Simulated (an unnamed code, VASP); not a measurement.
InSb3 in VASP and in the unnamed code

```
In Sb
1.0
     0.00000   -4.81384    0.00000
     0.00000    0.00000   -4.81384
    11.62767    0.00000    0.00000
In Sb
2 6
Cartesian
  3.6104 -4.8138 -4.8138
  8.4242 -4.8138 -4.8138
  1.2035 0.0000 -2.4069
  6.0173 0.0000 -2.4069
  3.6104 -2.4069 -2.4069
  8.4242 -2.4069 -2.4069
  1.2035 -2.4069 0.0000
  6.0173 -2.4069 0.0000
```

Alike in both runs: task single point; functional PBE; k mesh 10 × 10 × 5; occupations gaussian, width 0.15 eV; no spin polarisation.

|  | VASP | unnamed code |
| --- | --- | --- |
| version | VASP 6.6.1 | unnamed code |
| potentials or method | VASP PAW PBE potentials, release 64 (In_d, Sb) | scalar-relativistic, plane waves, PAW |
| plane-wave cutoff (eV) | 520 | 420 |
| valence electrons in the cell | 56 | 116 |

```tsv
	VASP	unnamed code	unnamed code less VASP
gap on the k mesh at the Fermi level (eV)	none	none	-
pressure (GPa)	-2.3	-2.3	+0.07
traceless stress, the component that is largest in VASP (GPa)	0.68	0.68	-0.006
rms of the force components (eV/Å)	0.161	0.161	-0.0010
```

Atom by atom the forces differ by 0.002 eV/Å (rms over components). A gap of «none» marks a metal or a gap that the smearing closes. VASP's potentials hold 56 valence electrons a cell and the unnamed code's 116, so a difference there can come from the potentials and not from the codes.

Spin-orbit coupling is off throughout.

Cost of the runs:

|  | VASP | unnamed code |
| --- | --- | --- |
| wall time | not given | 56 s |
| run on | 1 core | 2 threads |
| processor | AMD EPYC 9R45 (Zen 5) | Intel Xeon Platinum 8175M (Skylake/Cascade Lake) |
| launch command | `mpirun -np 1 vasp_std > vasp.out` | `dft run input.yaml --threads 2 --pin off --max-ram 5120MiB --backend cpu --events-out ev --progress --plain --runs-dir out` |

Each time is that of a single run on a host shared with other jobs, which can slow it. A time includes anything else that the run computed. The unnamed code was a development build.
